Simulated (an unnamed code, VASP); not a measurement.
**WS2 in VASP and in the unnamed code**

```
W S
1.0
     3.10111    0.00000    0.00000
    -1.55055    2.68564    0.00000
     0.00000    0.00000   22.31867
W S
2 4
Direct
  0.33333 0.66667 0.63457
  0.66667 0.33333 0.36543
  0.33333 0.66667 0.29897
  0.66667 0.33333 0.56805
  0.33333 0.66667 0.43195
  0.66667 0.33333 0.70103
```

Alike in both runs: task single point; functional PBEsol; k mesh 12 × 12 × 2; occupations gaussian, width 0.05 eV; no spin polarisation.

|  | VASP | unnamed code |
| --- | --- | --- |
| version | VASP 6.6.1 | unnamed code |
| potentials or method | VASP PAW PBE potentials, release 64 (W_sv, S) | scalar-relativistic, plane waves, PAW |
| plane-wave cutoff (eV) | 520 | 420 |
| valence electrons in the cell | 52 | 52 |

|  | VASP | unnamed code | unnamed code less VASP |
| --- | --- | --- | --- |
| gap on the k mesh at the Fermi level (eV) | 1.10 | 1.08 | -0.022 |
| least direct gap on the mesh (eV) | 1.81 | 1.81 | -0.005 |
| rms of the force components (eV/Å) | 1.105 | 1.095 | -0.0101 |

VASP's potentials were made for PBE, not for PBEsol, and the unnamed code warns of the same on its side. Atom by atom the forces differ by 0.010 eV/Å (rms over components).

Spin-orbit coupling is off throughout.

How long it took:

|  | VASP | unnamed code |
| --- | --- | --- |
| wall time | not given | 15 s |
| run on | 1 core | 2 threads |
| processor | AMD EPYC 9R45 (Zen 5) | Arm Neoverse N1 |
| launch command | `mpirun -np 1 vasp_std > vasp.out` | `dft run input.yaml --threads 2 --pin off --max-ram 4096MiB --backend cpu --events-out ev --progress --plain --runs-dir out` |

Each time is that of a single run on a shared host, so it is rough. A run may also have computed things that aren't shown. The unnamed code was a development build.
